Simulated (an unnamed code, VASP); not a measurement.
## One calculation of Al3InN4, two programs

Contents of INCAR:

```
PREC = Accurate
ENCUT = 600
EDIFF = 1E-6
ISMEAR = 0
SIGMA = 0.02
LREAL = F
LASPH = T
NELM = 120
ALGO = Normal
ISIF = 2
LWAVE = F
LCHARG = F
GGA = PS
NBANDS = 56
GGA_COMPAT = F
```

Contents of KPOINTS:

```
Automatic mesh
0
Gamma
  6 6 6
```

File POSCAR:

```
Al3InN4
1.0
    4.8088841203     -2.7738250412      0.0167682602
   -3.2223834523      0.0025219868     -5.1630510962
    3.2326235358      5.5938914243     -0.0091138041
In Al N
2 6 8
Direct
    0.3287398402      0.0056839948     -0.0018243553
    0.9203563640      0.4968805386      0.1297753264
    0.8243004798     -0.0103836841      0.2562466445
    0.3363442176      0.0059681956      0.5053992461
    0.8391291622     -0.0006883410      0.7392091188
    0.4127289956      0.5015742827      0.3868759607
    0.9125555530      0.4927794312      0.6197277813
    0.4223948151      0.5084436107      0.8667886615
    0.6088756600      0.6166712472      0.1579649965
    0.1640049640      0.6366018790      0.4340704157
    0.6549781328      0.6230148526      0.6514429407
    0.1406208909      0.5970779159      0.8756484201
    0.7467494155      0.0861108734      0.0211053361
    0.2136275804      0.1259938095      0.3056768781
    0.7205223791      0.1182019882      0.5270259818
    0.2260715496      0.1400694055      0.7608666469
```

Input for the unnamed code:

```yaml
crystal:
  lattice:
    - [4.8088841203, -2.7738250412, 0.0167682602]
    - [-3.2223834523, 0.0025219868, -5.1630510962]
    - [3.2326235358, 5.5938914243, -0.0091138041]
  atoms:
    - { symbol: In, position: [0.3287398402, 0.0056839948, -0.0018243553] }
    - { symbol: Al, position: [0.8243004798, -0.0103836841, 0.2562466445] }
    - { symbol: Al, position: [0.3363442176, 0.0059681956, 0.5053992461] }
    - { symbol: Al, position: [0.8391291622, -0.000688341, 0.7392091188] }
    - { symbol: In, position: [0.920356364, 0.4968805386, 0.1297753264] }
    - { symbol: Al, position: [0.4127289956, 0.5015742827, 0.3868759607] }
    - { symbol: Al, position: [0.912555553, 0.4927794312, 0.6197277813] }
    - { symbol: Al, position: [0.4223948151, 0.5084436107, 0.8667886615] }
    - { symbol: "N", position: [0.60887566, 0.6166712472, 0.1579649965] }
    - { symbol: "N", position: [0.164004964, 0.636601879, 0.4340704157] }
    - { symbol: "N", position: [0.6549781328, 0.6230148526, 0.6514429407] }
    - { symbol: "N", position: [0.1406208909, 0.5970779159, 0.8756484201] }
    - { symbol: "N", position: [0.7467494155, 0.0861108734, 0.0211053361] }
    - { symbol: "N", position: [0.2136275804, 0.1259938095, 0.3056768781] }
    - { symbol: "N", position: [0.7205223791, 0.1182019882, 0.5270259818] }
    - { symbol: "N", position: [0.2260715496, 0.1400694055, 0.7608666469] }
basis:
  ecutwfc: 420
kpoints:
  mp_grid: { grid: [6, 6, 6] }
  band_path:
    path:
      - [[0.0, 0.0, 0.0], [-0.5, 0.5, 0.0]]
      - [[0.0, 0.0, 0.5], [0.0, 0.0, 0.0], [0.0, 0.5, 0.0]]
      - [[0.5, 0.0, -0.5], [0.0, 0.0, 0.0], [0.0, 0.5, -0.5]]
      - [[0.5, 0.0, 0.0], [0.0, 0.0, 0.0], [-0.5, 0.5, -0.5]]
    npoints: 6
hamiltonian:
  xc: pbesol
  pseudopotentials: { kind: paw, paw: { folder: soft_1 } }
scf:
  occupations: { method: gaussian, width: 0.02 }
  n_extra_bands: 14
output:
  forces: true
  stress: true
  eigenvalues: true
```

Alike in both runs: task single point; functional PBEsol; k mesh 6 × 6 × 6; occupations gaussian, width 0.02 eV; no spin polarisation.

|  | VASP | unnamed code |
| --- | --- | --- |
| version | VASP 6.6.1 | unnamed code |
| potentials or method | VASP PAW PBE potentials, release 64 (In_d, Al, N), cutoff 600 eV | scalar-relativistic, plane waves, PAW |
| valence electrons in the cell | 84 | 84 |

```csv
,VASP,unnamed code,unnamed code less VASP
gap on the k mesh at the Fermi level (eV),2.32,2.32,-0.005
least direct gap on the mesh (eV),2.32,2.32,-0.005
pressure (GPa),-0.1,0.0,+0.06
rms of the force components (eV/Å),0.005,0.000,-0.0044
```

VASP's potentials were made for PBE, not for PBEsol, and the unnamed code warns of the same on its side.

How long it took:

- unnamed code: 17 s of wall time on 8 threads of an AMD EPYC 7R43 (Zen 3), started by `dft run input.yaml --threads 8 --pin off --max-ram 22528MiB --backend cpu --events-out ev --progress --plain --runs-dir out`.

Each run was timed once on a host shared with other jobs, which can slow it. A run may also have computed things that aren't shown. The unnamed code was a development build.
